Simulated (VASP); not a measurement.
# ZrTi3C2 (P4/mmm) in VASP: relaxation of cell and atoms with PBE

Aim: the relaxation of cell and atoms of ZrTi3C2 with PBE.

Everything below comes from runs of VASP 6.6.1. Logs are shortened: lines on timing, memory, paths and dates and some standing lists are left out, and cuts for length are marked.

## Step 1: The cell of the first run

The structure is tetragonal, space group P4/mmm (No. 123). The conventional cell has a = 4.319 Å, b = 4.319 Å, c = 4.477 Å, α = 90.00°, β = 90.00°, γ = 90.00°. Within 3.2 Å of Zr (site symmetry 4/mmm) lie 2 C at 2.24 Å and 12 Ti at 3.05 to 3.11 Å. Within 2.9 Å of Ti (site symmetry mmm) lie 4 C at 2.16 Å. Ti (site symmetry 4/mmm) has 2 C at 2.24 Å and 4 Zr at 3.05 Å and 8 Ti at 3.11 Å within 3.2 Å. Within 2.9 Å of C (site symmetry 4/mmm) lie 4 Ti at 2.16 Å and 2 Zr at 2.24 Å. Within 2.9 Å of C (site symmetry 4/mmm) lie 6 Ti at 2.16 to 2.24 Å.

The cell was generated, and may not be a known phase.

## Step 2: Relaxation of cell and atoms, PBE

Input file INCAR:

```
SYSTEM = ZrTi3C2
PREC     = Accurate       ! precision mode
ENCUT    = 600            ! plane-wave cutoff, eV
EDIFF    = 1E-7           ! SCF threshold, eV
ISMEAR   = 0              ! smearing method
SIGMA    = 0.1            ! smearing width, eV
LREAL    = .False.        ! projectors in reciprocal space
LASPH    = .True.         ! aspherical terms in the spheres
NELM     = 100            ! most SCF steps
ALGO     = Normal         ! electronic algorithm
ISIF     = 3              ! what is computed and relaxed
LWAVE    = .False.        ! write WAVECAR
LCHARG   = .False.        ! write CHGCAR
GGA      = PE             ! functional
IBRION   = 2              ! ionic algorithm
NSW      = 100            ! ionic steps
EDIFFG   = -0.01          ! ionic threshold
```

Input file KPOINTS:

```
Automatic mesh
0
Gamma
  10 10 8
  0 0 0
```

Input file POSCAR:

```
ZrTi3C2
1.0
    4.3186519734      0.0000000000      0.0000000000
    0.0000000000      4.3186519734      0.0000000000
    0.0000000000      0.0000000000      4.4765621838
Zr Ti C
1 3 2
Direct
    0.0000000000      0.0000000000      0.0000000000
    0.0000000000      0.5000000000      0.5000000000
    0.5000000000      0.0000000000      0.5000000000
    0.5000000000      0.5000000000      0.0000000000
    0.0000000000      0.0000000000      0.5000000000
    0.5000000000      0.5000000000      0.5000000000
```

Potentials or basis: VASP PAW PBE potentials, release 64 (Zr_sv, Ti_sv, C).

Run with:

```console
$ cat potpaw_PBE.64/Zr_sv/POTCAR potpaw_PBE.64/Ti_sv/POTCAR potpaw_PBE.64/C/POTCAR > POTCAR
$ mpirun -np 1 vasp_std > vasp.out
```

OUTCAR:

```text
SYSTEM = ZrTi3C2
   PREC = Accurate
   ENCUT = 600
   EDIFF = 1E-7
   ISMEAR = 0
   LREAL = .False.
   LASPH = .True.
   NELM = 100
   ISIF = 3
   GGA = PE
   IBRION = 2
   NSW = 100
   EDIFFG = -0.01

 ion  position               nearest neighbor table
   1  0.000  0.000  0.000-   5 2.24   5 2.24   4 3.05   4 3.05   4 3.05   4 3.05   2 3.11   2 3.11
                             3 3.11   2 3.11   3 3.11   2 3.11   3 3.11   3 3.11
   2  0.000  0.500  0.500-   5 2.16   6 2.16   5 2.16   6 2.16   1 3.11   1 3.11   1 3.11   1 3.11

   3  0.500  0.000  0.500-   5 2.16   6 2.16   6 2.16   5 2.16   1 3.11   1 3.11   1 3.11   1 3.11

   4  0.500  0.500  0.000-   6 2.24   6 2.24   1 3.05   1 3.05   1 3.05   1 3.05
   5  0.000  0.000  0.500-   2 2.16   3 2.16   2 2.16   3 2.16   1 2.24   1 2.24
   6  0.500  0.500  0.500-   2 2.16   3 2.16   3 2.16   2 2.16   4 2.24   4 2.24

  LATTYP: Found a simple tetragonal cell.
 ALAT       =     4.3186519734
 C/A-ratio  =     1.0365646992

  Lattice vectors:

 A1 = (   4.3186519734,   0.0000000000,   0.0000000000)
 A2 = (   0.0000000000,   4.3186519734,   0.0000000000)
 A3 = (   0.0000000000,   0.0000000000,   4.4765621838)

Analysis of symmetry for initial positions (statically):
=====================================================================
 Subroutine PRICEL returns:
 Original cell was already a primitive cell.

 Routine SETGRP: Setting up the symmetry group for a
 simple tetragonal supercell.

 Subroutine GETGRP returns: Found 16 space group operations
 (whereof 16 operations were pure point group operations)
 out of a pool of 16 trial point group operations.

The static configuration has the point symmetry D_4h.

Analysis of symmetry for dynamics (positions and initial velocities):
=====================================================================
 Subroutine PRICEL returns:
 Original cell was already a primitive cell.

 Routine SETGRP: Setting up the symmetry group for a
 simple tetragonal supercell.

 Subroutine GETGRP returns: Found 16 space group operations
 (whereof 16 operations were pure point group operations)
 out of a pool of 16 trial point group operations.

The dynamic configuration has the point symmetry D_4h.

 Subroutine INISYM returns: Found 16 space group operations
 (whereof 16 operations are pure point group operations),
 and found     1 'primitive' translations

----------------------------------------------------------------------------------------

                                     Primitive cell

  volume of cell :      83.4913

  direct lattice vectors                    reciprocal lattice vectors
     4.318651973  0.000000000  0.000000000     0.231553736  0.000000000  0.000000000
     0.000000000  4.318651973  0.000000000     0.000000000  0.231553736  0.000000000
     0.000000000  0.000000000  4.476562184     0.000000000  0.000000000  0.223385705

  length of vectors
     4.318651973  4.318651973  4.476562184     0.231553736  0.231553736  0.223385705

  position of ions in fractional coordinates (direct lattice)
     0.000000000  0.000000000  0.000000000
     0.000000000  0.500000000  0.500000000
     0.500000000  0.000000000  0.500000000
     0.500000000  0.500000000  0.000000000
     0.000000000  0.000000000  0.500000000
     0.500000000  0.500000000  0.500000000

  ion indices of the primitive-cell ions
   primitive index   ion index
                 1           1
                 2           2
                 3           3
                 4           4
                 5           5
                 6           6

----------------------------------------------------------------------------------------

 KPOINTS: Automatic mesh

Automatic generation of k-mesh.
 Grid dimensions read from file:
 generate k-points for:   10   10    8

 Generating k-lattice:

  Cartesian coordinates                     Fractional coordinates (reciprocal lattice)
     0.023155374  0.000000000  0.000000000     0.100000000  0.000000000  0.000000000
     0.000000000  0.023155374  0.000000000     0.000000000  0.100000000  0.000000000
     0.000000000  0.000000000  0.027923213     0.000000000  0.000000000  0.125000000

  Length of vectors
     0.023155374  0.023155374  0.027923213

  Shift w.r.t. Gamma in fractional coordinates (k-lattice)
     0.000000000  0.000000000  0.000000000

 Subroutine IBZKPT returns following result:
 ===========================================

 Found    105 irreducible k-points:

 Following reciprocal coordinates:
            Coordinates               Weight
  0.000000  0.000000  0.000000      1.000000
  0.100000  0.000000  0.000000      4.000000
  0.200000  0.000000  0.000000      4.000000
  0.300000  0.000000  0.000000      4.000000
  0.400000  0.000000  0.000000      4.000000
  0.500000  0.000000  0.000000      2.000000
[... 16 lines left out ...]
  0.100000  0.000000  0.125000      8.000000
  0.200000  0.000000  0.125000      8.000000
 [... further k-points ...]
   k-points           NKPTS =    105   k-points in BZ     NKDIM =    105   number of bands    NBANDS=     33
   number of dos      NEDOS =    301   number of ions     NIONS =      6
   total plane-waves  NPLWV =  46656
   dimension x,y,z NGX =    36 NGY =   36 NGZ =   36
   dimension x,y,z NGXF=    72 NGYF=   72 NGZF=   72
   ions per type =               1   3   2
   NGX,Y,Z   is equivalent  to a cutoff of  13.86, 13.86, 13.37 a.u.
   NGXF,Y,Z  is equivalent  to a cutoff of  27.72, 27.72, 26.74 a.u.
 SYSTEM =  ZrTi3C2
   PREC   = accura    normal or accurate (medium, high low for compatibility)
   ISTART =      0    job   : 0-new  1-cont  2-samecut
   ICHARG =      2    charge: 1-file 2-atom 10-const
   ISPIN  =      1    spin polarized calculation?
   LNONCOLLINEAR =      F non collinear calculations
   LSORBIT =      F    spin-orbit coupling
   LASPH  =      T    aspherical Exc in radial PAW
   ENCUT  =  600.0 eV  44.10 Ry    6.64 a.u.   8.63  8.63  8.94*2*pi/ulx,y,z
   NELM   =    100;   NELMIN=  2; NELMDL= -5     # of ELM steps
   EDIFF  = 0.1E-06   stopping-criterion for ELM
   LREAL  =      F    real-space projection
   EDIFFG = -.1E-01   stopping-criterion for IOM
   NSW    =    100    number of steps for IOM
   IBRION =      2    ionic relax: 0-MD 1-quasi-New 2-CG
   NFREE  =      1    steps in history (QN), initial steepest desc. (CG)
   ISIF   =      3    stress and relaxation
   ISYM   =      2    0-nonsym 1-usesym 2-fastsym
   POTIM  = 0.5000    time-step for ionic-motion
   TEBEG  =    0.0;   TEEND  =   0.0 temperature during run
   PSTRESS=    0.0 pullay stress
   NELECT =      56.0000    total number of electrons
   NUPDOWN=      -1.0000    fix difference up-down
   EMIN   =  10.00;   EMAX   =-10.00  energy-range for DOS
   EFERMI =   0.00;   METHOD = LEGACY
   ISMEAR =     0;   SIGMA  =   0.10  broadening in eV -4-tet -1-fermi 0-gaus
   EFERMI_NEDOS =   21; number of points for ismear=-14 and -15
   IALGO  =     38    algorithm
   IMIX   =      4    mixing-type and parameters
     AMIX     =   0.40;   BMIX     =  1.00
     AMIX_MAG =   1.60;   BMIX_MAG =  1.00
  volume/ion in A,a.u.               =      13.92        93.90
  Fermi-wavevector in a.u.,A,eV,Ry     =   1.433036  2.708046 27.940826  2.053593
  Thomas-Fermi vector in A             =   2.552598
   LORBIT       =      0    0 simple, 1 ext, 2 COOP (PROOUT), +10 PAW based schemes
   GGA     = PE    functional components
   LHFCALC =     F    Hartree Fock is set to
   AEXX    =    0.0000 exact exchange contribution
   IVDW    =     0    specifies the selected vdW correction
   LEPSILON=     F    determine dielectric tensor
   LRPA    =     F    only Hartree local field effects (RPA)
 conjugate gradient relaxation of ions
 non-spin polarized calculation
 Gauss-broadening in eV      SIGMA  =   0.10
  energy-cutoff  :      600.00
  volume of cell :       83.49
 maximum number of plane-waves:      2804
 NGX is ok and might be reduce to    36

--------------------------------------- Ionic step        1  -------------------------------------------

 number of electron      56.0000005 magnetization

 Free energy of the ion-electron system (eV)
  ---------------------------------------------------
  ext. energy  EPLUGINS =         0.00000000
  ---------------------------------------------------
  free energy    TOTEN  =       -53.19723718 eV

  energy without entropy =      -53.16786529  energy(sigma->0) =      -53.18255123

------------------------ aborting loop because EDIFF is reached ----------------------------------------

  FORCE on cell =-STRESS in cart. coord.  units (eV):
  Direction    XX          YY          ZZ          XY          YZ          ZX
  --------------------------------------------------------------------------------------
  -------------------------------------------------------------------------------------
  Total        0.0385323      0.0385323     -0.3273155      0.0000000      0.0000000      0.0000000
  in kB        0.7394257      0.7394257     -6.2811068      0.0000000      0.0000000      0.0000000
  external PRESSURE =      -1.6007518 kB  Pullay stress =       0.0000000 kB
[... 145 lines left out ...]
  energy  without entropy=      -53.1686229109  energy(sigma->0) =      -53.18316019

--------------------------------------- Ionic step        5  -------------------------------------------

 number of electron      56.0000007 magnetization

 Free energy of the ion-electron system (eV)
  ---------------------------------------------------
  ext. energy  EPLUGINS =         0.00000000
  ---------------------------------------------------
  free energy    TOTEN  =       -53.19771855 eV

  energy without entropy =      -53.16863925  energy(sigma->0) =      -53.18317890

 E-fermi :   8.7221     XC(G=0): -11.8321

 val. band max:        8.7194442741   @ k =   0.4000   0.4000   0.5000
 cond. band min:       8.7226280100   @ k =   0.5000   0.5000   0.2500
 fundamental gap:      0.0031837359
 Fermi energy:         8.7221174025

 k-point     1 :       0.0000    0.0000    0.0000
  band No.  band energies     occupation
      1     -48.0170      2.00000
      2     -47.9263      2.00000
      3     -47.8855      2.00000
      4     -39.4193      2.00000
      5     -24.3702      2.00000
      6     -24.3702      2.00000
[... 853 lines left out ...]
     32      10.2562      0.00000
     33      10.5659      0.00000

 [... further k-points ...]

------------------------ aborting loop because EDIFF is reached ----------------------------------------

  FORCE on cell =-STRESS in cart. coord.  units (eV):
  Direction    XX          YY          ZZ          XY          YZ          ZX
  --------------------------------------------------------------------------------------
  -------------------------------------------------------------------------------------
  Total       -0.0004983     -0.0004983      0.0016065      0.0000000     -0.0000000      0.0000000
  in kB       -0.0095694     -0.0095694      0.0308511      0.0000000     -0.0000000      0.0000000
  external PRESSURE =       0.0039041 kB  Pullay stress =       0.0000000 kB
[... 21 lines left out ...]
  FREE ENERGIE OF THE ION-ELECTRON SYSTEM (eV)
  ---------------------------------------------------
  free  energy   TOTEN  =       -53.1977185507 eV

  energy  without entropy=      -53.1686392488  energy(sigma->0) =      -53.18317890

 reached required accuracy - stopping structural energy minimisation
```

It took 25 min on 1 thread of Intel Xeon 8259CL, shared host; peak memory 0.45 GiB.

What came out:

```
Free energy                           : -53.1977 eV
Relaxed volume                        : 13.91 Å³/atom
Relaxed cell                          : a = 4.323 Å, b = 4.323 Å, c = 4.464 Å, α = 90.00°, β = 90.00°, γ = 90.00°
Space group after relaxing (to 0.1 Å) : P4/mmm (No. 123)
Energy gained by relaxing             : 0.1 meV/atom
Ionic steps                           : 5
Pressure after relaxing               : 0.0 GPa
Band gap on the k mesh                : zero (bands 28 and 29 overlap by 1.13 eV)
```

The path:
```csv
step,energy change (eV),largest force (eV/Å),pressure (GPa),volume (Å³)
1,0.0000,0.0000,-0.16,83.49
2,-0.0004,0.0000,0.22,83.32
3,-0.0004,0.0000,0.18,83.34
4,-0.0005,0.0000,-0.09,83.48
5,-0.0005,0.0000,0.00,83.43
```

Final structure:
```
Zr Ti C
1.0
     4.32294    0.00000    0.00000
     0.00000    4.32294    0.00000
     0.00000    0.00000    4.46447
Zr Ti C
1 3 2
Direct
  0.00000 0.00000 0.00000
  0.00000 0.50000 0.50000
  0.50000 0.00000 0.50000
  0.50000 0.50000 0.00000
  0.00000 0.00000 0.50000
  0.50000 0.50000 0.50000
```

Levels at points of the mesh, in eV from the Fermi level:
```tsv
k point	band 24	band 25	band 26	band 27	band 28	band 29	band 30	band 31	band 32	band 33
(0.00, 0.00, 0.00)	-1.70	-1.70	-1.63	0.11	0.56	0.56	0.62	0.85	0.85	1.89
(0.50, 0.00, 0.00)	-1.90	-1.88	-1.69	-0.68	-0.49	1.02	1.12	1.41	1.52	1.71
(0.50, 0.50, 0.00)	-2.24	-0.89	-0.64	-0.64	-0.57	-0.57	-0.54	1.47	2.04	2.17
(0.00, 0.00, 0.50)	-1.58	-0.73	-0.55	-0.37	-0.37	-0.28	-0.28	0.75	1.72	1.76
(0.50, 0.00, 0.50)	-2.68	-1.28	-0.70	-0.36	0.00	0.43	0.43	0.78	1.11	1.87
(0.50, 0.50, 0.50)	-3.00	-0.76	-0.69	-0.11	-0.11	0.63	0.63	0.84	1.07	2.89
```
